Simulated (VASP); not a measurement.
CuSn3: single point with PBEsol

Crystal: CuSn3.

```xyz
4
Lattice="-2.3091 2.3091 4.2260 2.3091 -2.3091 4.2260 2.3091 2.3091 -4.2260" Properties=species:S:1:pos:R:3 pbc="T T T"
Cu    0.0000    0.0000    0.0000
Sn    0.0000    2.3091    2.1130
Sn    2.3091    0.0000    2.1130
Sn    0.0000    0.1992    4.4083
```

This cell differs from its parent crystal: atom 4 (Sn) moved -0.270 Å towards its neighbour atom 2 (Sn) at 3.130 Å.

```yaml
Program: VASP 6.6.1
Task: single point
Functional: PBEsol
Potentials_or_basis: VASP PAW PBE potentials, release 64 (Cu, Sn_d)
Cutoff: 520 eV
k_mesh: 14 × 14 × 14
Occupations: gaussian, width 0.15 eV
Spin: no spin polarisation
```

| Item | Value |
| --- | --- |
| Pressure | 0.9 GPa |
| Largest force | 1.222 eV/Å |
| Band gap on the k mesh | zero (an odd number of electrons rules out a gap without spin polarisation) |

Forces in eV/Å, atoms in the order of the input:
```
Cu   0.000  0.034  0.002
Sn   0.000 -0.012  0.441
Sn   0.000  0.471  0.676
Sn   0.000 -0.492 -1.119
```

Stress tensor (GPa, compression positive):
```
0.55 0.00 0.00
0.00 1.22 0.90
0.00 0.90 0.83
```

Levels at points of the mesh, in eV from the Fermi level:
| k point | band 23 | band 24 | band 25 | band 26 | band 27 | band 28 | band 29 | band 30 | band 31 | band 32 |
| --- | --- | --- | --- | --- | --- | --- | --- | --- | --- | --- |
| (0.00, 0.00, 0.00) | -2.63 | -2.12 | -1.15 | -1.13 | -0.48 | -0.41 | 0.53 | 0.75 | 1.01 | 3.03 |
| (0.50, 0.00, 0.00) | -2.58 | -2.05 | -0.87 | -0.86 | -0.49 | -0.47 | 2.49 | 3.54 | 3.55 | 4.76 |
| (0.00, 0.50, 0.00) | -2.59 | -2.06 | -1.17 | -0.78 | -0.40 | -0.32 | 2.65 | 3.36 | 3.69 | 4.43 |
| (0.00, 0.50, 0.50) | -2.58 | -2.04 | -1.07 | -1.02 | -0.34 | -0.28 | 2.78 | 3.30 | 3.63 | 4.62 |
| (0.50, 0.50, 0.00) | -2.57 | -2.53 | -2.32 | -2.25 | 1.30 | 1.93 | 2.21 | 2.65 | 5.95 | 6.59 |
| (0.50, 0.50, 0.50) | -2.66 | -2.60 | -2.15 | -1.78 | 3.11 | 3.55 | 3.90 | 3.96 | 4.60 | 4.78 |

It took 29 min on 4 MPI ranks on Oxide Virtual Turin-like Processor, with other jobs on the host, peak memory 1.7 GiB a rank.

Caveat: the cell differs from its parent crystal (atom 4 (Sn) moved -0.270 Å towards its neighbour atom 2 (Sn) at 3.130 Å); the PAW data sets were made with another functional, which shifts forces and pressure a little; spin-orbit coupling is left out, which moves the levels of the heavy elements.
